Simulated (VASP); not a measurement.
A run of VASP 6.6.1 is set up as follows.

File POSCAR:

```
Mn
1.0
    2.3922114052      0.0000000000      0.0000000000
   -1.1961057026      2.0717158482      0.0000000000
    0.0000000000      0.0000000000      7.7398498753
Mn
4
Direct
    1.0000000000      1.0000000000      0.0000000000
    1.0000000000      0.0000000000      0.5000000000
    0.3333333333      0.6666666667      0.2500000000
    0.6666666667      0.3333333333      0.7500000000
```

File INCAR.step1:

```
PREC = Accurate
ENCUT = 520
ISMEAR = -1
SIGMA = 0.1
LREAL = False
LASPH = True
NELM = 60
NBANDS = 34
GGA = PE
ALGO = Normal
EDIFF = 1E-4
LWAVE = True
LCHARG = False
```

INCAR.step2

```
PREC = Accurate
ENCUT = 520
EDIFF = 1E-6
ISMEAR = -1
SIGMA = 0.1
LREAL = False
LASPH = True
NELM = 60
ALGO = Normal
ISIF = 2
LWAVE = False
LCHARG = False
METAGGA = R2SCAN
LMIXTAU = True
NBANDS = 34
ISTART = 1
```

KPOINTS

```
regular mesh
0
Gamma
  16 16 5
```

Potentials or basis: VASP PAW PBE potentials, release 64 (Mn_pv).

Command:

```console
$ cat potpaw_PBE.64/Mn_pv/POTCAR > POTCAR
$ cp INCAR.step1 INCAR
$ mpirun -np 1 vasp_std > vasp.out
$ cp INCAR.step2 INCAR
$ mpirun -np 1 vasp_std > vasp.out
```

(1) Estimate the pressure.

(2) Estimate the band gap on the k mesh.

## Answers

(1) 31.1 GPa.

(2) zero (bands 26 and 27 overlap by 2.56 eV).

Caveat: the cell stands under pressure; the PAW data sets were made with another functional, which shifts forces and pressure a little; the run has no spin polarisation.

The r2SCAN single point behind this (4 atoms in its input) took 3.9 min (wall time) on one MPI rank of Intel Xeon 6975P-C (Granite Rapids). The host was shared with other jobs.
